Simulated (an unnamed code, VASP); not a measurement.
**Si7Ge: VASP beside the unnamed code**

```
Si Ge
1.0
     5.46797    0.00000    0.00000
     0.00000    5.46797    0.00000
     0.00000    0.00000    5.46797
Si Ge
7 1
Direct
  0.27207 0.27207 0.27207
  0.97059 0.49434 0.49434
  0.49434 0.49434 0.97059
  0.49434 0.97059 0.49434
  0.74239 0.22244 0.74239
  0.74239 0.74239 0.22244
  0.22244 0.74239 0.74239
  0.02376 0.02376 0.02376
```

Change from the starting cell: mode 4 (129.4 1/cm) frozen in, largest displacement +0.225 Å.

Alike in both runs: task single point; functional r2SCAN; k mesh 6 × 6 × 6; occupations gaussian, width 0.05 eV; no spin polarisation.

|  | VASP | unnamed code |
| --- | --- | --- |
| version | VASP 6.6.1 | unnamed code |
| potentials or method | VASP PAW PBE potentials, release 64 (Si, Ge_d) | scalar-relativistic, plane waves, PAW |
| plane-wave cutoff (eV) | 550 | 500 |
| valence electrons in the cell | 42 | 42 |

```tsv
	VASP	unnamed code	unnamed code less VASP
gap on the k mesh at the Fermi level (eV)	0.61	0.60	-0.006
least direct gap on the mesh (eV)	0.61	0.60	-0.006
pressure (GPa)	-1.1	-0.9	+0.17
traceless stress, the component that is largest in VASP (GPa)	0.37	0.36	-0.003
rms of the force components (eV/Å)	0.331	0.330	-0.0008
```

VASP's potentials were made for PBE, not for r2SCAN. Atom by atom the forces differ by 0.007 eV/Å (rms over components). With one functional, cell and mesh, what is left measures potentials, basis and numerics.

How long it took:

- unnamed code: 15 s of wall time on 2 threads of an Arm Neoverse V2, started by `dft run input.yaml --threads 2 --pin off --max-ram 5120MiB --backend cpu --events-out ev --progress --plain --runs-dir out`.

Each time is that of a single run on a host shared with other jobs, which can slow it. A run may also have computed things that aren't shown. The unnamed code was a development build.
